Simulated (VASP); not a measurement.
Set up this calculation in VASP 6.6.1, as the native input.

```yaml
Task: single point
Functional: r2SCAN
Potentials_or_basis: VASP PAW PBE potentials, release 64 (Si, Sn_d)
Cutoff: 520 eV
k_mesh: 6 × 6 × 6
Occupations: gaussian, width 0.01 eV
Spin: no spin polarisation
Dipole_correction: no
Further_INCAR_settings: ALGO = Normal; EDIFF = 1e-06; NBANDS = 21
```

Si3Sn:

```xyz
4
Lattice="2.0035 1.1567 6.5667 -2.0035 1.1567 6.5667 0.0000 -2.3134 6.5667" Properties=species:S:1:pos:R:3 pbc="T T T"
Si    2.0035    1.1567    6.6875
Si    0.0000    0.0000    9.7158
Si    0.0000    0.0000    7.3943
Sn    0.0000    0.0000   17.2441
```

One way to write it, as run:

POSCAR

```
Si3Sn
1.0
    2.0034731729      1.1567057758      6.5666612603
   -2.0034731729      1.1567057758      6.5666612603
    0.0000000000     -2.3134115512      6.5666612604
Si Sn
3 1
Direct
    1.0061337069      0.0061337069      0.0061337069
    0.4931881578      0.4931881578      0.4931881578
    0.3753444186      0.3753444186      0.3753444186
    0.8753337167      0.8753337167      0.8753337167
```

INCAR.step1

```
PREC = Accurate ; ENCUT = 520
ISMEAR = 0 ; SIGMA = 0.01
LREAL = False ; LASPH = True
NELM = 100 ; NBANDS = 21
GGA = PE ; ALGO = Normal
EDIFF = 1E-4 ; LWAVE = True
LCHARG = False
```

INCAR.step2

```
PREC = Accurate ; ENCUT = 520
EDIFF = 1E-6 ; ISMEAR = 0
SIGMA = 0.01 ; LREAL = False
LASPH = True ; NELM = 100
ALGO = Normal ; ISIF = 2
LWAVE = False ; LCHARG = True
METAGGA = R2SCAN ; LMIXTAU = True
LELF = True ; LVHAR = True
NBANDS = 21 ; ISTART = 1
```

KPOINTS

```
regular mesh
0
Gamma
  6 6 6
```

Potentials or basis: VASP PAW PBE potentials, release 64 (Si, Sn_d).

The run is started by

```console
$ cat potpaw_PBE.64/Si/POTCAR potpaw_PBE.64/Sn_d/POTCAR > POTCAR
$ cp INCAR.step1 INCAR
$ mpirun -np 1 vasp_std > vasp.out
$ cp INCAR.step2 INCAR
$ mpirun -np 1 vasp_std > vasp.out
```

Results of the run:

```json
{
  "Pressure": "2.4 GPa",
  "Largest force": "0.069 eV/Å",
  "Band gap on the k mesh": "0.37 eV (least direct gap 0.75 eV)"
}
```

Caveat: the PAW data sets were made with another functional, which shifts forces and pressure a little; spin-orbit coupling is left out, which moves the levels of the heavy elements.

It took 25 min on 1 thread of Intel Xeon 8259CL, on a shared host, peak memory 0.44 GiB.
